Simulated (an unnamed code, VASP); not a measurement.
**MoBr: VASP beside the unnamed code**

```xyz
4
Lattice="0.0000 3.6268 3.6268 3.6268 0.0000 3.6268 3.6268 3.6268 0.0000" Properties=species:S:1:pos:R:3 pbc="T T T"
Mo    3.6268    3.6268    3.6268
Mo    5.4402    5.4402    5.4402
Br    0.0000    0.0000    0.0000
Br    1.8134    1.8134    1.8134
```

Alike in both runs: task relaxation of cell and atoms; functional PBE; k mesh 4 × 4 × 4; occupations gaussian, width 0.1 eV; collinear spin.

|  | VASP | unnamed code |
| --- | --- | --- |
| version | VASP 6.6.1 | unnamed code |
| potentials or method | VASP PAW PBE potentials, release 64 (Mo_sv, Br), cutoff 600 eV | scalar-relativistic, plane waves, PAW |
| valence electrons in the cell | 42 | 42 |

The unnamed code gave:

```
gap on the k mesh at the Fermi level, each at its own relaxed structure (eV) : none
net moment per atom (μB)                                                     : 0.17
size of the moment on the site where the two differ most (μB)                : 0.23
relaxed volume (Å³/atom)                                                     : 18.40
relaxed cell length with the largest relative difference (Å)                 : 4.704
```

Q: Which values does VASP return?

A: gap on the k mesh at the Fermi level, each at its own relaxed structure (eV): none; net moment per atom (μB): 0.17; size of the moment on the site where the two differ most (μB): 0.24; relaxed volume (Å³/atom): 18.43; relaxed cell length with the largest relative difference (Å): 4.707.

Site moments also hang on the region over which each program counts them. A gap of «none» marks a metal or a gap that the smearing closes.

The k mesh is coarse, so the values compare programs but aren't converged. Noted on VASP's run: the volume moved by over 15 %.

Run times:

|  | VASP | unnamed code |
| --- | --- | --- |
| wall time | not given | 26 s |
| run on | 1 core | 1 thread |
| processor | AMD EPYC 7R43 (Zen 3) | Arm Neoverse V2 |
| launch command | `mpirun -np 1 vasp_std > vasp.out` | `dft run input.yaml --threads 1 --pin off --max-ram 2560MiB --backend cpu --events-out ev --progress --plain --runs-dir out` |

Each time is that of a single run on a shared host, so it is rough. The unnamed code's time covers its whole relaxation, of 6 steps. The unnamed code was a development build. These times show the scale of the cost.
